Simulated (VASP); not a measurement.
Wanted: the native input for a VASP 6.6.1 run.

```yaml
Task: single point
Functional: r2SCAN
Potentials_or_basis: VASP PAW PBE potentials, release 64 (In_d)
Cutoff: 520 eV
k_mesh: 14 × 14 × 4
Occupations: fermi-dirac, width 0.1 eV
Spin: no spin polarisation
Dipole_correction: no
Further_INCAR_settings: ALGO = Normal; EDIFF = 1e-06; NBANDS = 34
```

In:

```
In
1.0
     3.34671    0.00000    0.00000
    -1.67335    2.89833    0.00000
     0.00000    0.00000   10.84144
In
4
Direct
  0.00000 0.00000 0.00000
  0.00000 0.00000 0.50000
  0.33333 0.66667 0.25000
  0.66667 0.33333 0.75000
```

This isn't the form of In at room conditions, which is tetragonal.

These files were run (other wordings do the same):

POSCAR

```
In
1.0
    3.3467064030      0.0000000000      0.0000000000
   -1.6733532015      2.8983327640      0.0000000000
    0.0000000000      0.0000000000     10.8414386528
In
4
Direct
    1.0000000000      0.0000000000      1.0000000000
    1.0000000000      0.0000000000      0.5000000000
    0.3333333333      0.6666666667      0.2500000000
    0.6666666667      0.3333333333      0.7500000000
```

INCAR.step1

```
PREC = Accurate
ENCUT = 520
ISMEAR = -1
SIGMA = 0.1
LREAL = False
LASPH = True
NELM = 100
NBANDS = 34
GGA = PE
ALGO = Normal
EDIFF = 1E-4
LWAVE = True
LCHARG = False
```

INCAR.step2

```
PREC = Accurate
ENCUT = 520
EDIFF = 1E-6
ISMEAR = -1
SIGMA = 0.1
LREAL = False
LASPH = True
NELM = 100
ALGO = Normal
ISIF = 2
LWAVE = False
LCHARG = False
METAGGA = R2SCAN
LMIXTAU = True
NBANDS = 34
ISTART = 1
```

KPOINTS

```
Automatic mesh
0
Gamma
  14 14 4
```

Potentials or basis: VASP PAW PBE potentials, release 64 (In_d).

The run is started by

```sh
$ cat potpaw_PBE.64/In_d/POTCAR > POTCAR
$ cp INCAR.step1 INCAR
$ mpirun -np 1 vasp_std > vasp.out
$ cp INCAR.step2 INCAR
$ mpirun -np 1 vasp_std > vasp.out
```

It gave:

The pressure is -0.1 GPa and the band gap on the k mesh is zero (bands 26 and 27 overlap by 5.15 eV).

Caveat: the PAW data sets were made with another functional, which shifts forces and pressure a little; spin-orbit coupling is left out, which moves the levels of the heavy elements.

Wall time 19 min on 1 thread of Intel(R) Xeon(R) Processor (Emerald Rapids) (shared host), peak memory 0.38 GiB.
